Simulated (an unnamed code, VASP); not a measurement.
**AlN in VASP and in the unnamed code**

Contents of INCAR:

```
SYSTEM = AlN
PREC = Accurate
ENCUT = 600
EDIFF = 1E-6
ISMEAR = 0
SIGMA = 0.1
LREAL = .FALSE.
LASPH = .TRUE.
NELM = 60
ALGO = Normal
ISIF = 3
LWAVE = .FALSE.
LCHARG = .FALSE.
GGA = PE
IBRION = 2
NSW = 90
EDIFFG = -0.04
```

KPOINTS

```
Automatic mesh
0
G
  6 6 6
  0 0 0
```

Contents of POSCAR:

```
AlN
1.0
   -3.1994850100      3.1994850100      1.8747983800
    3.1994850100     -3.1994850100      1.8747983800
    3.1994850100      3.1994850100     -1.8747983800
Al N
4 4
Direct
    0.8535209200      0.3535209200      0.2070418300
    0.1464790800      0.6464790800      0.7929581700
    0.3535209200      0.1464790800      0.5000000000
    0.6464790800      0.8535209200      0.5000000000
    0.8535209200      0.6464790800      0.5000000000
    0.1464790800      0.3535209200      0.5000000000
    0.3535209200      0.8535209200      0.2070418300
    0.6464790800      0.1464790800      0.7929581700
```

Input for the unnamed code:

```yaml
crystal:
  lattice:
    - [-3.19948501, 3.19948501, 1.87479838]
    - [3.19948501, -3.19948501, 1.87479838]
    - [3.19948501, 3.19948501, -1.87479838]
  atoms:
    - { symbol: Al, position: [0.85352092, 0.35352092, 0.20704183] }
    - { symbol: Al, position: [0.14647908, 0.64647908, 0.79295817] }
    - { symbol: Al, position: [0.35352092, 0.14647908, 0.5] }
    - { symbol: Al, position: [0.64647908, 0.85352092, 0.5] }
    - { symbol: "N", position: [0.85352092, 0.64647908, 0.5] }
    - { symbol: "N", position: [0.14647908, 0.35352092, 0.5] }
    - { symbol: "N", position: [0.35352092, 0.85352092, 0.20704183] }
    - { symbol: "N", position: [0.64647908, 0.14647908, 0.79295817] }
basis:
  ecutwfc: 420
kpoints:
  mp_grid: { grid: [6, 6, 6] }
hamiltonian:
  xc: pbe
scf:
  occupations: { method: gaussian, width: 0.1 }
  lower_state_search: "off"
output:
  forces: true
  stress: true
  eigenvalues: true
relax:
  adjacent_minimum: "off"
  f_tol: 0.04
  max_steps: 70
  cell: { stress_tol: 0.4 }
```

Alike in both runs: task relaxation of cell and atoms; functional PBE; k mesh 6 × 6 × 6; occupations gaussian, width 0.1 eV; no spin polarisation.

|  | VASP | unnamed code |
| --- | --- | --- |
| version | VASP 6.6.1 | unnamed code |
| potentials or method | VASP PAW PBE potentials, release 64 (Al, N), cutoff 600 eV | scalar-relativistic, plane waves, PAW |
| valence electrons in the cell | 32 | 32 |

|  | VASP | unnamed code | unnamed code less VASP |
| --- | --- | --- | --- |
| gap on the k mesh at the Fermi level, each at its own relaxed structure (eV) | 2.21 | 2.21 | +0.002 |
| relaxed volume (Å³/atom) | 11.12 | 11.12 | -0.003 |
| relaxed cell length with the largest relative difference (Å) | 5.085 | 5.086 | +0.0009 |

Noted on VASP's run: the volume moved by over 15 %.

Time and hardware:

- unnamed code: 34 s of wall time on 1 thread of an Intel Xeon Platinum 8259CL (Skylake/Cascade Lake), started by `dft run input.yaml --threads 1 --pin off --max-ram 2560MiB --backend cpu --events-out ev --progress --plain --runs-dir out`.

Each time is that of a single run on a host shared with other jobs, which can slow it. The unnamed code's time covers its whole relaxation, of 9 steps. The unnamed code was a development build.
